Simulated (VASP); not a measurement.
# WS2 (P-6m2) in VASP: a series of runs

WS2 is run at these levels: PBE+D3(BJ); tasks: single point, relaxation of cell and atoms.

Program: VASP 6.6.1. These are calculated values, not measurements. Logs are shortened: lines on timing, memory, paths and dates and some standing lists are left out, and cuts for length are marked.

### Step 1. The cell of the first run

The structure is hexagonal, space group P-6m2 (No. 187). Conventional cell: a = 3.155 Å, b = 3.155 Å, c = 6.655 Å, α = 90.00°, β = 90.00°, γ = 120.00°. W (site symmetry -6m2) has 6 S at 2.41 Å and 6 W at 3.15 Å within 3.2 Å. S (site symmetry 3m) has 3 W at 2.41 Å and 7 S at 3.15 Å within 3.2 Å.

### Step 2. Single point, PBE+D3(BJ)

The input, INCAR:

```
ALGO     = Normal         # electronic algorithm
EDIFF    = 1E-6           # SCF threshold, eV
ENCUT    = 520            # plane-wave cutoff, eV
GGA      = PE             # functional
ISIF     = 2              # what is computed and relaxed
ISMEAR   = 0              # smearing method
IVDW     = 12             # dispersion correction
LASPH    = True           # aspherical terms in the spheres
LCHARG   = True           # write CHGCAR
LELF     = True           # ELF
LREAL    = False          # projectors in reciprocal space
LVHAR    = True         
LWAVE    = False          # write WAVECAR
NBANDS   = 20             # bands
NELM     = 100            # most SCF steps
PREC     = Accurate       # precision mode
SIGMA    = 0.02           # smearing width, eV
```

The input, KPOINTS:

```
k-points
0
Gamma
  12 12 4
```

The input, POSCAR:

```
WS2
1.0
    3.1546931935      0.0000000000      0.0000000000
   -1.5773465967      2.7320444467      0.0000000000
    0.0000000000      0.0000000000      6.6553458216
W S
1 2
Direct
    0.0000000000      0.0000000000      0.0000000000
    0.3333333333      0.6666666667      0.2367810221
    0.3333333333      0.6666666667      0.7632189779
```

Potentials or basis: VASP PAW PBE potentials, release 64 (W_sv, S).

Run with:

```console
$ cat potpaw_PBE.64/W_sv/POTCAR potpaw_PBE.64/S/POTCAR > POTCAR
$ mpirun -np 1 vasp_std > vasp.out
```

OUTCAR:

```text
EDIFF = 1E-6
   ENCUT = 520
   GGA = PE
   ISIF = 2
   ISMEAR = 0
   IVDW = 12
   LASPH = True
   LREAL = False
   NELM = 100
   PREC = Accurate
 IVDW          = 12

 ion  position               nearest neighbor table
   1  0.000  0.000  0.000-   2 2.41   3 2.41   2 2.41   3 2.41   2 2.41   3 2.41
   2  0.333  0.667  0.237-   1 2.41   1 2.41   1 2.41
   3  0.333  0.667  0.763-   1 2.41   1 2.41   1 2.41

  LATTYP: Found a hexagonal cell.
 ALAT       =     3.1546931935
 C/A-ratio  =     2.1096650018

  Lattice vectors:

 A1 = (   3.1546931935,   0.0000000000,   0.0000000000)
 A2 = (  -1.5773465967,   2.7320444467,   0.0000000000)
 A3 = (   0.0000000000,   0.0000000000,   6.6553458216)

Analysis of symmetry for initial positions (statically):
=====================================================================
 Subroutine PRICEL returns:
 Original cell was already a primitive cell.

 Routine SETGRP: Setting up the symmetry group for a
 hexagonal supercell.

 Subroutine GETGRP returns: Found 12 space group operations
 (whereof 12 operations were pure point group operations)
 out of a pool of 24 trial point group operations.

The static configuration has the point symmetry D_3h.

Analysis of symmetry for dynamics (positions and initial velocities):
=====================================================================
 Subroutine PRICEL returns:
 Original cell was already a primitive cell.

 Routine SETGRP: Setting up the symmetry group for a
 hexagonal supercell.

 Subroutine GETGRP returns: Found 12 space group operations
 (whereof 12 operations were pure point group operations)
 out of a pool of 24 trial point group operations.

The dynamic configuration has the point symmetry D_3h.

 Subroutine INISYM returns: Found 12 space group operations
 (whereof 12 operations are pure point group operations),
 and found     1 'primitive' translations

----------------------------------------------------------------------------------------

                                     Primitive cell

  volume of cell :      57.3608

[... 82 lines left out ...]
   ISTART =      0    job   : 0-new  1-cont  2-samecut
   ICHARG =      2    charge: 1-file 2-atom 10-const
   ISPIN  =      1    spin polarized calculation?
   LNONCOLLINEAR =      F non collinear calculations
   LSORBIT =      F    spin-orbit coupling
   LASPH  =      T    aspherical Exc in radial PAW
   ENCUT  =  520.0 eV  38.22 Ry    6.18 a.u.   5.87  5.87 12.37*2*pi/ulx,y,z
   NELM   =    100;   NELMIN=  2; NELMDL= -5     # of ELM steps
   EDIFF  = 0.1E-05   stopping-criterion for ELM
   LREAL  =      F    real-space projection
   EDIFFG = 0.1E-04   stopping-criterion for IOM
   NSW    =      0    number of steps for IOM
   IBRION =     -1    ionic relax: 0-MD 1-quasi-New 2-CG
   NFREE  =      0    steps in history (QN), initial steepest desc. (CG)
   ISIF   =      2    stress and relaxation
   ISYM   =      2    0-nonsym 1-usesym 2-fastsym
   POTIM  = 0.5000    time-step for ionic-motion
   TEBEG  =    0.0;   TEEND  =   0.0 temperature during run
   PSTRESS=    0.0 pullay stress
   NELECT =      26.0000    total number of electrons
   NUPDOWN=      -1.0000    fix difference up-down
   EMIN   =  10.00;   EMAX   =-10.00  energy-range for DOS
   EFERMI =   0.00;   METHOD = LEGACY
   ISMEAR =     0;   SIGMA  =   0.02  broadening in eV -4-tet -1-fermi 0-gaus
   EFERMI_NEDOS =   21; number of points for ismear=-14 and -15
   IALGO  =     38    algorithm
   IMIX   =      4    mixing-type and parameters
     AMIX     =   0.40;   BMIX     =  1.00
     AMIX_MAG =   1.60;   BMIX_MAG =  1.00
  volume/ion in A,a.u.               =      19.12       129.03
  Fermi-wavevector in a.u.,A,eV,Ry     =   1.257556  2.376437 21.516905  1.581448
  Thomas-Fermi vector in A             =   2.391209
   LORBIT       =      0    0 simple, 1 ext, 2 COOP (PROOUT), +10 PAW based schemes
   GGA     = PE    functional components
   LHFCALC =     F    Hartree Fock is set to
   AEXX    =    0.0000 exact exchange contribution
   IVDW    =    12    specifies the selected vdW correction
   LEPSILON=     F    determine dielectric tensor
   LRPA    =     F    only Hartree local field effects (RPA)
 non-spin polarized calculation
 Gauss-broadening in eV      SIGMA  =   0.02
  energy-cutoff  :      520.00
  volume of cell :       57.36
 maximum number of plane-waves:      1558
 NGX is ok and might be reduce to    24
   NGX = 11   NGY = 11   NGZ = 25

 number of electron      25.9999995 magnetization

 Free energy of the ion-electron system (eV)
  ---------------------------------------------------
  ext. energy  EPLUGINS =         0.00000000
  ---------------------------------------------------
  free energy    TOTEN  =       -23.61956338 eV

  energy without entropy =      -23.61956338  energy(sigma->0) =      -23.61956338

 E-fermi :   6.5670     XC(G=0): -10.3786

 val. band max:        6.3616369027   @ k =   0.0000   0.0000   0.5000
 cond. band min:       7.6482488569   @ k =   0.1667   0.1667   0.0000
 fundamental gap:      1.2866119541
 Fermi energy:         6.5670424061

 k-point     1 :       0.0000    0.0000    0.0000
  band No.  band energies     occupation
      1     -68.0310      2.00000
      2     -32.2900      2.00000
      3     -32.1070      2.00000
      4     -32.1070      2.00000
      5      -8.9348      2.00000
      6      -7.1674      2.00000
[... 541 lines left out ...]
     19      13.6864      0.00000
     20      14.7427      0.00000

 [... further k-points ...]

------------------------ aborting loop because EDIFF is reached ----------------------------------------

 Edisp (eV)   -1.18303

 E8    (eV) :    -0.4969

  FORCE on cell =-STRESS in cart. coord.  units (eV):
  Direction    XX          YY          ZZ          XY          YZ          ZX
  --------------------------------------------------------------------------------------
  -------------------------------------------------------------------------------------
  Total      -0.02188    -0.02188    -0.04796    -0.00000    -0.00000     0.00000
  in kB      -0.61126    -0.61126    -1.33957    -0.00000    -0.00000     0.00000
  external pressure =       -0.85 kB  Pullay stress =        0.00 kB

 VOLUME and BASIS-vectors are now :
 -----------------------------------------------------------------------------
  energy-cutoff  :      520.00
  volume of cell :       57.36
      direct lattice vectors                 reciprocal lattice vectors
     3.154693193  0.000000000  0.000000000     0.316988036  0.183013128  0.000000000
    -1.577346597  2.732044447  0.000000000     0.000000000  0.366026256  0.000000000
     0.000000000  0.000000000  6.655345822     0.000000000  0.000000000  0.150255152

 POSITION                                       TOTAL-FORCE (eV/Angst)
 -----------------------------------------------------------------------------------
      0.00000      0.00000      0.00000         0.000000      0.000000      0.000000
     -0.00000      1.82136      1.57586        -0.000000     -0.000000     -0.005571
     -0.00000      1.82136      5.07949        -0.000000     -0.000000      0.005571
 -----------------------------------------------------------------------------------
    total drift:                                0.000000     -0.000000     -0.000000

  FREE ENERGIE OF THE ION-ELECTRON SYSTEM (eV)
  ---------------------------------------------------
  free  energy   TOTEN  =       -24.8025906516 eV

  energy  without entropy=      -24.8025906516  energy(sigma->0) =      -24.80259065
```

OSZICAR:

```text
N       E                     dE             d eps       ncg     rms          rms(c)
DAV:   1     0.200975781700E+03    0.20098E+03   -0.12919E+04  2280   0.128E+03
DAV:   2    -0.144384733552E+02   -0.21541E+03   -0.20844E+03  2660   0.339E+02
DAV:   3    -0.248241446070E+02   -0.10386E+02   -0.10285E+02  2844   0.708E+01
DAV:   4    -0.249773940396E+02   -0.15325E+00   -0.15315E+00  2804   0.939E+00
DAV:   5    -0.249804085344E+02   -0.30145E-02   -0.30144E-02  2868   0.134E+00    0.269E+01
DAV:   6    -0.238093225174E+02    0.11711E+01   -0.62048E+00  2552   0.169E+01    0.111E+01
DAV:   7    -0.236701193313E+02    0.13920E+00   -0.14292E+00  2488   0.672E+00    0.559E+00
DAV:   8    -0.236201162311E+02    0.50003E-01   -0.27316E-01  2692   0.352E+00    0.124E+00
DAV:   9    -0.236196318467E+02    0.48438E-03   -0.12536E-02  2788   0.763E-01    0.558E-01
DAV:  10    -0.236195459304E+02    0.85916E-04   -0.45393E-03  2688   0.458E-01    0.805E-02
DAV:  11    -0.236195097379E+02    0.36193E-04   -0.57638E-04  2612   0.160E-01    0.623E-02
DAV:  12    -0.236195584748E+02   -0.48737E-04   -0.12122E-04  2548   0.817E-02    0.207E-02
DAV:  13    -0.236195627147E+02   -0.42399E-05   -0.26968E-05  2712   0.371E-02    0.681E-03
DAV:  14    -0.236195633753E+02   -0.66061E-06   -0.25159E-06  2528   0.985E-03
   1 F= -.24802591E+02 E0= -.24802591E+02  d E =-.304284E-50
```

stdout:

```text
POSCAR found type information on POSCAR W S
 POSCAR found :  2 types and       3 ions
 scaLAPACK will be used
 LDA part: xc-table for (Slater+PW92), standard interpolation
 POSCAR, INCAR and KPOINTS ok, starting setup
 FFT: planning ... GRIDC
 FFT: planning ... GRID_SOFT
 FFT: planning ... GRID
 WAVECAR not read
 entering main loop
```

Run time: 22 s. Hardware: 1 thread of Intel Xeon 6975P-C (Granite Rapids), shared host; peak memory 0.22 GiB.

What came out:

```
Free energy                : -24.8026 eV
Pressure                   : -0.1 GPa
Largest force              : 0.006 eV/Å
Band gap on the k mesh     : 1.29 eV (least direct gap 1.90 eV)
Dispersion energy per atom : -0.394 eV
```

Forces in eV/Å, atoms in the order of the input:
```
W    0.000  0.000  0.000
S    0.000  0.000 -0.006
S    0.000  0.000  0.006
```

Caveat: spin-orbit coupling is left out, which moves the levels of the heavy elements.

[end of part 1 of 2]
